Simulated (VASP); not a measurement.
Wanted: the native input for a VASP 6.6.1 run.

| Quantity | Value |
| --- | --- |
| Task | single point |
| Functional | PBE |
| Dispersion | D3(BJ) |
| Potentials or basis | VASP PAW PBE potentials, release 64 (Hf_pv, S) |
| Cutoff | 400 eV |
| k mesh | 9 × 9 × 1 |
| Occupations | gaussian, width 0.02 eV |
| Spin | no spin polarisation |
| Dipole correction | yes |
| Further INCAR settings | ALGO = Normal; EDIFF = 1e-06; NBANDS = 18; NELMDL = -8 |

The structure of HfS2 lies in POSCAR:

```
HfS2
1.0
    3.6180000000      0.0000000000      0.0000000000
   -1.8090000000      3.1332799109      0.0000000000
    0.0000000000      0.0000000000     32.0000000000
Hf S
1 2
Direct
    0.0000000000      0.0000000000      0.5000000000
    0.3333333333      0.6666666667      0.5478437500
    0.6666666667      0.3333333333      0.4521562500
```

These files were run (other wordings do the same):

INCAR

```
SYSTEM = HfS2
ALGO = Normal ; DIPOL = 0.5 0.5 0.500
EDIFF = 1E-6 ; ENCUT = 400
GGA = PE ; GGA_COMPAT = .False.
IDIPOL = 3 ; ISIF = 2
ISMEAR = 0 ; IVDW = 12
LASPH = .True. ; LCHARG = .False.
LDIPOL = .True. ; LREAL = .False.
LWAVE = .False. ; NBANDS = 18
NELM = 120 ; NELMDL = -8
PREC = Accurate ; SIGMA = 0.02
```

KPOINTS

```
k-points
0
Gamma
  9 9 1
  0 0 0
```

Potentials or basis: VASP PAW PBE potentials, release 64 (Hf_pv, S).

Command:

```bash
$ cat potpaw_PBE.64/Hf_pv/POTCAR potpaw_PBE.64/S/POTCAR > POTCAR
$ mpirun -np 1 vasp_std > vasp.out
```

Results of the run:

- Largest force: 0.945 eV/Å
- Band gap on the k mesh: 1.03 eV, indirect (least direct gap 2.01 eV)
- Dispersion energy per atom: -0.225 eV

Caveat: spin-orbit coupling is left out, which moves the levels of the heavy elements.

Run time: 88 s on 1 thread of Intel Xeon 6975P-C (shared host), peak memory 0.33 GiB.
